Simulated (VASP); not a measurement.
# ZrS (Imm2) in VASP: a series of runs, part 2 of 2

VASP 6.6.1. The steps go on from the part before.

## 4. Single point, PBEsol (all Zr atoms moved -0.150 Å, as atom 1 along Cartesian [1 -1 0])

INCAR

```
  PREC = Accurate
  ENCUT = 520
  EDIFF = 1E-6
  ISMEAR = 0
  SIGMA = 0.15
  LREAL = F
  LASPH = T
  NELM = 100
  ALGO = Normal
  ISIF = 2
  LWAVE = F
  LCHARG = T
  GGA = PS
  LELF = T
  LVHAR = T
  NBANDS = 16
```

KPOINTS

```
Automatic mesh
0
Gamma
  20 20 20
```

POSCAR

```
ZrS
1.0
    0.0000000000      2.5830753500      2.5830753500
    2.5830753500      0.0000000000      2.5830753500
    2.5830753500      2.5830753500      0.0000000000
Zr S
1 1
Direct
    0.0410619137     -0.0410619137      0.0000000000
    0.5000000000      0.5000000000      0.5000000000
```

Potentials or basis: VASP PAW PBE potentials, release 64 (Zr_sv, S).

On the command line:

```bash
$ cat potpaw_PBE.64/Zr_sv/POTCAR potpaw_PBE.64/S/POTCAR > POTCAR
$ mpirun -np 1 vasp_std > vasp.out
```

OUTCAR:

```text
PREC = Accurate
   ENCUT = 520
   EDIFF = 1E-6
   ISMEAR = 0
   LREAL = F
   LASPH = T
   NELM = 100
   ISIF = 2
   GGA = PS

 ion  position               nearest neighbor table
   1  0.041  0.959  0.000-   2 2.48   2 2.48   2 2.59   2 2.59   2 2.69   2 2.69
   2  0.500  0.500  0.500-   1 2.48   1 2.48   1 2.59   1 2.59   1 2.69   1 2.69

  LATTYP: Found a face centered cubic cell.
 ALAT       =     5.1661507000

  Lattice vectors:

 A1 = (   0.0000000000,   2.5830753500,   2.5830753500)
 A2 = (   2.5830753500,   0.0000000000,   2.5830753500)
 A3 = (   2.5830753500,   2.5830753500,   0.0000000000)

Analysis of symmetry for initial positions (statically):
=====================================================================
 Subroutine PRICEL returns:
 Original cell was already a primitive cell.

 Routine SETGRP: Setting up the symmetry group for a
 face centered cubic supercell.

 Subroutine GETGRP returns: Found  4 space group operations
 (whereof  4 operations were pure point group operations)
 out of a pool of 48 trial point group operations.

The static configuration has the point symmetry C_2v.

Analysis of symmetry for dynamics (positions and initial velocities):
=====================================================================
 Subroutine PRICEL returns:
 Original cell was already a primitive cell.

 Routine SETGRP: Setting up the symmetry group for a
 face centered cubic supercell.

 Subroutine GETGRP returns: Found  4 space group operations
 (whereof  4 operations were pure point group operations)
 out of a pool of 48 trial point group operations.

The dynamic configuration has the point symmetry C_2v.

 Subroutine INISYM returns: Found  4 space group operations
 (whereof  4 operations are pure point group operations),
 and found     1 'primitive' translations

----------------------------------------------------------------------------------------

                                     Primitive cell

  volume of cell :      34.4700

  direct lattice vectors                    reciprocal lattice vectors
     0.000000000  2.583075350  2.583075350    -0.193567718  0.193567718  0.193567718
     2.583075350  0.000000000  2.583075350     0.193567718 -0.193567718  0.193567718
     2.583075350  2.583075350  0.000000000     0.193567718  0.193567718 -0.193567718

  length of vectors
     3.653020193  3.653020193  3.653020193     0.335269122  0.335269122  0.335269122

  position of ions in fractional coordinates (direct lattice)
     0.041061914  0.958938086  0.000000000
     0.500000000  0.500000000  0.500000000

  ion indices of the primitive-cell ions
   primitive index   ion index
                 1           1
                 2           2

----------------------------------------------------------------------------------------

 KPOINTS: Automatic mesh

Automatic generation of k-mesh.
 Grid dimensions read from file:
 generate k-points for:   20   20   20

 Generating k-lattice:

  Cartesian coordinates                     Fractional coordinates (reciprocal lattice)
    -0.009678386  0.009678386  0.009678386     0.050000000  0.000000000  0.000000000
     0.009678386 -0.009678386  0.009678386     0.000000000  0.050000000  0.000000000
     0.009678386  0.009678386 -0.009678386     0.000000000  0.000000000  0.050000000

  Length of vectors
     0.016763456  0.016763456  0.016763456

  Shift w.r.t. Gamma in fractional coordinates (k-lattice)
     0.000000000  0.000000000  0.000000000

 Subroutine IBZKPT returns following result:
 ===========================================

 Found   1166 irreducible k-points:

 Following reciprocal coordinates:
            Coordinates               Weight
  0.000000  0.000000  0.000000      1.000000
  0.050000  0.000000  0.000000      4.000000
  0.000000  0.000000  0.050000      4.000000
  0.100000  0.000000  0.000000      4.000000
  0.000000  0.000000  0.100000      4.000000
  0.150000  0.000000  0.000000      4.000000
[... 16 lines left out ...]
  0.000000  0.050000  0.050000      4.000000
  0.100000  0.050000  0.000000      4.000000
 [... further k-points ...]
   k-points           NKPTS =   1166   k-points in BZ     NKDIM =   1166   number of bands    NBANDS=     16
   number of dos      NEDOS =    301   number of ions     NIONS =      2
   total plane-waves  NPLWV =  21952
   dimension x,y,z NGX =    28 NGY =   28 NGZ =   28
   dimension x,y,z NGXF=    56 NGYF=   56 NGZF=   56
   ions per type =               1   1
   NGX,Y,Z   is equivalent  to a cutoff of  12.74, 12.74, 12.74 a.u.
   NGXF,Y,Z  is equivalent  to a cutoff of  25.49, 25.49, 25.49 a.u.
 SYSTEM =  unknown system
   PREC   = accura    normal or accurate (medium, high low for compatibility)
   ISTART =      0    job   : 0-new  1-cont  2-samecut
   ICHARG =      2    charge: 1-file 2-atom 10-const
   ISPIN  =      1    spin polarized calculation?
   LNONCOLLINEAR =      F non collinear calculations
   LSORBIT =      F    spin-orbit coupling
   LASPH  =      T    aspherical Exc in radial PAW
   ENCUT  =  520.0 eV  38.22 Ry    6.18 a.u.   6.79  6.79  6.79*2*pi/ulx,y,z
   NELM   =    100;   NELMIN=  2; NELMDL= -5     # of ELM steps
   EDIFF  = 0.1E-05   stopping-criterion for ELM
   LREAL  =      F    real-space projection
   EDIFFG = 0.1E-04   stopping-criterion for IOM
   NSW    =      0    number of steps for IOM
   IBRION =     -1    ionic relax: 0-MD 1-quasi-New 2-CG
   NFREE  =      0    steps in history (QN), initial steepest desc. (CG)
   ISIF   =      2    stress and relaxation
   ISYM   =      2    0-nonsym 1-usesym 2-fastsym
   POTIM  = 0.5000    time-step for ionic-motion
   TEBEG  =    0.0;   TEEND  =   0.0 temperature during run
   PSTRESS=    0.0 pullay stress
   NELECT =      18.0000    total number of electrons
   NUPDOWN=      -1.0000    fix difference up-down
   EMIN   =  10.00;   EMAX   =-10.00  energy-range for DOS
   EFERMI =   0.00;   METHOD = LEGACY
   ISMEAR =     0;   SIGMA  =   0.15  broadening in eV -4-tet -1-fermi 0-gaus
   EFERMI_NEDOS =   21; number of points for ismear=-14 and -15
   IALGO  =     38    algorithm
   IMIX   =      4    mixing-type and parameters
     AMIX     =   0.40;   BMIX     =  1.00
     AMIX_MAG =   1.60;   BMIX_MAG =  1.00
  volume/ion in A,a.u.               =      17.23       116.31
  Fermi-wavevector in a.u.,A,eV,Ry     =   1.318313  2.491251 23.646240  1.737950
  Thomas-Fermi vector in A             =   2.448292
   LORBIT       =      0    0 simple, 1 ext, 2 COOP (PROOUT), +10 PAW based schemes
   GGA     = PS    functional components
   LHFCALC =     F    Hartree Fock is set to
   AEXX    =    0.0000 exact exchange contribution
   IVDW    =     0    specifies the selected vdW correction
   LEPSILON=     F    determine dielectric tensor
   LRPA    =     F    only Hartree local field effects (RPA)
 non-spin polarized calculation
 Gauss-broadening in eV      SIGMA  =   0.15
  energy-cutoff  :      520.00
  volume of cell :       34.47
 maximum number of plane-waves:       950
   NGX = 13   NGY = 13   NGZ = 13

 number of electron      17.9999999 magnetization

 Free energy of the ion-electron system (eV)
  ---------------------------------------------------
  ext. energy  EPLUGINS =         0.00000000
  ---------------------------------------------------
  free energy    TOTEN  =       -16.44949283 eV

  energy without entropy =      -16.43571954  energy(sigma->0) =      -16.44260618

 E-fermi :  11.1618     XC(G=0): -11.6865

 val. band max:       11.1611226463   @ k =   0.1000   0.4500  -0.2000
 cond. band min:      11.1629482318   @ k =   0.0500  -0.1500   0.2000
 fundamental gap:      0.0018255856
 Fermi energy:        11.1617727863

 k-point     1 :       0.0000    0.0000    0.0000
  band No.  band energies     occupation
      1     -38.5497      2.00000
      2     -16.5641      2.00000
      3     -16.5587      2.00000
      4     -16.5484      2.00000
      5      -4.8258      2.00000
      6       7.4443      2.00000
[... 8 lines left out ...]
     15      18.2105      0.00000
     16      23.9940      0.00000
[... 419 lines left out ...]
 k-point    24 :       0.1000    0.0500    0.0000
  band No.  band energies     occupation
      1     -38.5467      2.00000
      2     -16.5879      2.00000
      3     -16.5714      2.00000
      4     -16.5582      2.00000
      5      -4.6992      2.00000
      6       6.6068      2.00000
[... 8 lines left out ...]
     15      18.6243      0.00000
     16      23.1460      0.00000

 [... further k-points ...]

------------------------ aborting loop because EDIFF is reached ----------------------------------------

  FORCE on cell =-STRESS in cart. coord.  units (eV):
  Direction    XX          YY          ZZ          XY          YZ          ZX
  --------------------------------------------------------------------------------------
  -------------------------------------------------------------------------------------
  Total        0.5918524      0.5918524     -0.0476433      0.1231821      0.0000000      0.0000000
  in kB       27.5095072     27.5095072     -2.2144751      5.7255472      0.0000000      0.0000000
  external PRESSURE =      17.6015131 kB  Pullay stress =       0.0000000 kB

 VOLUME and BASIS-vectors are now :
 -----------------------------------------------------------------------------
  energy-cutoff  :      520.00
  volume of cell :       34.47
      direct lattice vectors                 reciprocal lattice vectors
     0.000000000  2.583075350  2.583075350    -0.193567718  0.193567718  0.193567718
     2.583075350  0.000000000  2.583075350     0.193567718 -0.193567718  0.193567718
     2.583075350  2.583075350  0.000000000     0.193567718  0.193567718 -0.193567718

 POSITION                                       TOTAL-FORCE (eV/Angst)
 -----------------------------------------------------------------------------------
      2.47701      0.10607      2.58308         0.685318     -0.685318      0.000000
      2.58308      2.58308      2.58308        -0.685318      0.685318      0.000000
 -----------------------------------------------------------------------------------
    total drift:                                0.000120     -0.000120      0.000000

  FREE ENERGIE OF THE ION-ELECTRON SYSTEM (eV)
  ---------------------------------------------------
  free  energy   TOTEN  =       -16.4494928252 eV

  energy  without entropy=      -16.4357195426  energy(sigma->0) =      -16.44260618
```

It took 6.3 min on 1 thread of Intel Xeon Platinum 8488C (Sapphire Rapids), shared host; peak memory 0.68 GiB.

What came out:

- Free energy: -16.4495 eV
- Pressure: 1.8 GPa
- Largest force: 0.969 eV/Å
- Band gap on the k mesh: zero (bands 9 and 10 overlap by 2.84 eV)

Forces on the atoms (eV/Å):
```
Zr   0.685 -0.685  0.000
S   -0.685  0.685  0.000
```

Stress tensor (GPa, compression positive):
```
 2.75  0.57  0.00
 0.57  2.75  0.00
 0.00  0.00 -0.22
```

Levels at points of the mesh, in eV from the Fermi level:
```
           k point  band 5  band 6  band 7  band 8  band 9  band 10  band 11  band 12  band 13  band 14
(0.00, 0.00, 0.00)  -15.99   -3.72   -3.68   -3.67   -1.44    -1.22    -1.15    -0.56    -0.42     2.21
(0.50, 0.00, 0.00)  -14.26   -8.21   -6.13   -6.10    1.55     1.58     1.85     2.15     5.55     5.86
(0.00, 0.00, 0.50)  -14.25   -8.21   -6.08   -6.03    1.43     1.56     1.93     1.97     5.40     5.43
(0.50, 0.50, 0.00)  -15.09   -6.29   -4.85   -4.49   -3.16     0.67     2.60     2.60     3.08     3.61
(0.00, 0.50, 0.50)  -15.09   -6.26   -4.70   -4.45   -3.36     0.65     2.58     2.59     2.96     3.65
```

Caveat: the cell differs from its parent crystal (all Zr atoms moved -0.150 Å, as atom 1 along Cartesian [1 -1 0]); the PAW data sets were made with another functional, which shifts forces and pressure a little.

## 5. Overview

```csv
cell,gap on the mesh (eV),pressure (GPa),largest force (eV/Å)
"as given, atomic positions A",none,3.7,1.59
"as given, atomic positions B",none,6.4,2.34
"as given, atomic positions C",none,1.8,0.97
```

Alike in all rows: task single point; level PBEsol; potentials or basis VASP PAW PBE potentials, release 64 (Zr_sv, S); no spin polarisation; k mesh 20 × 20 × 20; cutoff (eV) 520; smearing gaussian 0.15 eV.

Caveats: the PAW data sets were made with another functional, which shifts forces and pressure a little; the stress differs along the axes, from -1 to 6 GPa (at least some runs); the stress differs along the axes, from -1 to 10 GPa (at least some runs).

Total energies depend on the potentials used, so only differences within one code and one set of settings carry meaning.
